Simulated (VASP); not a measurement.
A run of VASP 6.6.1:

Contents of INCAR:

```
PREC = Accurate
ENCUT = 420
EDIFF = 1E-6
ISMEAR = 1
SIGMA = 0.1
LREAL = Auto
LASPH = T
NELM = 120
ALGO = Normal
ISIF = 2
LWAVE = F
LCHARG = T
GGA = PE
LELF = T
LVHAR = T
NBANDS = 130
GGA_COMPAT = F
```

The input KPOINTS:

```
regular mesh
0
Gamma
  1 1 1
```

Contents of POSCAR:

```
Ti12B23
1.0
    6.0635047500      0.0000000600      0.0000000000
   -4.5476286400      7.8767236800      0.0000000000
    0.0000000000      0.0000000000      6.4483601500
Ti B
12 23
Direct
   -0.0041496636     -0.0034533393     -0.0012989349
   -0.0039506959     -0.0033336195      0.4960614677
    0.0031364717      0.3325119817      0.0036185944
    0.0031920293      0.3324173992      0.4913591869
    0.0011360070      0.6685924521      0.0044927702
    0.0010099777      0.6686192399      0.4899171148
    0.4940860477     -0.0040464831     -0.0046667679
    0.4939503098     -0.0040720014      0.4993726971
    0.4988700156      0.3344047699      0.0008189679
    0.4986993620      0.3344650742      0.4940891833
    0.4926431566      0.6668640648      0.0051445638
    0.4928585794      0.6668258509      0.4893137056
    0.1684795339      0.2237180154      0.2473690927
    0.3353734384      0.1078147482      0.2473587025
    0.1652515871      0.2189808936      0.7474033534
    0.3350916205      0.1105019060      0.7473313971
    0.1589702795      0.5462180934      0.2474354662
    0.3349330483      0.4434438888      0.2475694538
    0.1664027523      0.5584103453      0.7475275710
    0.3162943421      0.4359916788      0.7473526428
    0.1601561401      0.8875422415      0.2476063624
    0.3357857328      0.7775261935      0.2473631998
    0.1630730589      0.8843363400      0.7474664702
    0.3350404225      0.7771147280      0.7475916183
    0.6618907198      0.2180629955      0.2473338900
    0.8345816889      0.1093807508      0.2472991525
    0.6633884072      0.2227846287      0.7473715624
    0.8337409743      0.1066649008      0.7474081608
    0.8330141256      0.4438082497      0.2474650861
    0.6638042542      0.5545932722      0.2476355171
    0.8498183789      0.4331489954      0.7476840449
    0.6713347705      0.8908208850      0.2474478725
    0.8348198404      0.7767509943      0.2476192339
    0.6604670828      0.8833663898      0.7475919285
    0.8442429308      0.7911846603      0.7473393061
```

Potentials or basis: VASP PAW PBE potentials, release 64 (Ti_sv, B).

Launch:

```console
$ cat potpaw_PBE.64/Ti_sv/POTCAR potpaw_PBE.64/B/POTCAR > POTCAR
$ mpirun -np 1 vasp_gam > vasp.out
```

Hardware: 1 thread of Intel Xeon 8481C, with other jobs on the host.

Question: Estimate the wall time of this run.

Answer: Run time: 3.5 min on 1 thread of Intel Xeon 8481C, on a shared host, peak memory 0.33 GiB. Counts: scf iterations 21, k points 1.
